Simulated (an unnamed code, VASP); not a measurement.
# HfTi3O8 in VASP and in the unnamed code

```
Hf Ti O
1.0
     3.81279   -0.06361   -0.67087
    -0.05364    3.81449   -0.66106
    -2.03963   -2.06105   10.93252
Hf Ti O
1 3 8
Direct
  0.37448 0.62556 0.50000
  0.36149 0.63838 0.00000
  0.16727 0.89198 0.76312
  0.10794 0.83279 0.23688
  0.91203 0.66032 0.03830
  0.93402 0.68615 0.55996
  0.57199 0.82639 0.19985
  0.59257 0.84899 0.72069
  0.33967 0.08797 0.96170
  0.31392 0.06603 0.44004
  0.17361 0.42797 0.80014
  0.15100 0.40746 0.27933
```

Change from the starting cell: cell x1, atoms moved at random (sigma 0.05 Å) and cell strained at random (1.5 %), then relaxed without symmetry.

Alike in both runs: functional PBE; k mesh 4 × 4 × 2; occupations gaussian, width 0.1 eV; no spin polarisation.

The unnamed code relaxed the structure, and its values are those at the end. VASP's run is a single point on that final structure, the one shown.

|  | VASP | unnamed code |
| --- | --- | --- |
| version | VASP 6.6.1 | unnamed code |
| potentials or method | VASP PAW PBE potentials, release 64 (Hf_pv, Ti_sv, O) | scalar-relativistic, plane waves, PAW |
| plane-wave cutoff (eV) | 600 | 420 |
| valence electrons in the cell | 94 | 110 |

The unnamed code gave:

```
gap on the k mesh at the Fermi level (eV) : 2.26
least direct gap on the mesh (eV)         : 2.47
pressure (GPa)                            : 0.0
rms of the force components (eV/Å)        : 0.005
```

**Question.** What did VASP give for the same quantities?

**Answer.** gap on the k mesh at the Fermi level (eV): 2.25; least direct gap on the mesh (eV): 2.45; pressure (GPa): -0.4; rms of the force components (eV/Å): 0.052.

With one functional, cell and mesh, what is left measures potentials, basis and numerics. VASP's potentials hold 94 valence electrons a cell and the unnamed code's 110, so a difference there can come from the potentials and not from the codes.

The k mesh is coarse, so the values compare programs but aren't converged. Spin-orbit coupling is off throughout.

Cost of the runs:

- unnamed code: 287 s of wall time on 4 threads of an Intel Xeon at 2.5 GHz (Skylake/Cascade Lake), started by `dft run input.yaml --threads 4 --pin off --max-ram 8192MiB --backend cpu --events-out ev --progress --plain --runs-dir out`.

Each time is that of a single run on a shared host, so it is rough. The unnamed code's time covers its whole relaxation, of 29 steps. The unnamed code was a development build. These times show the scale of the cost.
